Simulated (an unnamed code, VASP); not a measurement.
# Two plane-wave programs on Mg

```xyz
2
Lattice="-2.6656 2.6656 1.4123 2.6656 -2.6656 1.4123 2.6656 2.6656 -1.4123" Properties=species:S:1:pos:R:3 pbc="T T T"
Mg    0.0000   -1.3328   -0.3531
Mg    0.0000    1.3328    0.3531
```

Change from the starting cell: volume scaled by 0.78, PAW files.

Alike in both runs: task single point; functional PBE; k mesh 16 × 16 × 16; occupations fermi-dirac, width 0.05 eV; no spin polarisation.

```csv
,VASP,unnamed code
version,VASP 6.6.1,unnamed code
potentials or method,"VASP PAW PBE potentials, release 64 (Mg)","PAW with the unnamed code's default frozen-core files, scalar-relativistic"
plane-wave cutoff (eV),520,420
valence electrons in the cell,4,20
```

```csv
,VASP,unnamed code,unnamed code less VASP
pressure (GPa),10.4,10.4,+0.05
```

VASP's potentials hold 4 valence electrons a cell and the unnamed code's 20, so a difference there can come from the potentials and not from the codes.

How long it took:

- unnamed code: 13 s of wall time on 1 thread of an Arm Neoverse V1, started by `dft run input.yaml --threads 1 --pin off --max-ram 2048MiB --backend cpu --events-out ev --progress --plain --runs-dir out`.

Each time is that of a single run on a shared host, so it is rough. A time includes anything else that the run computed. The unnamed code was a development build. These times show the scale of the cost.
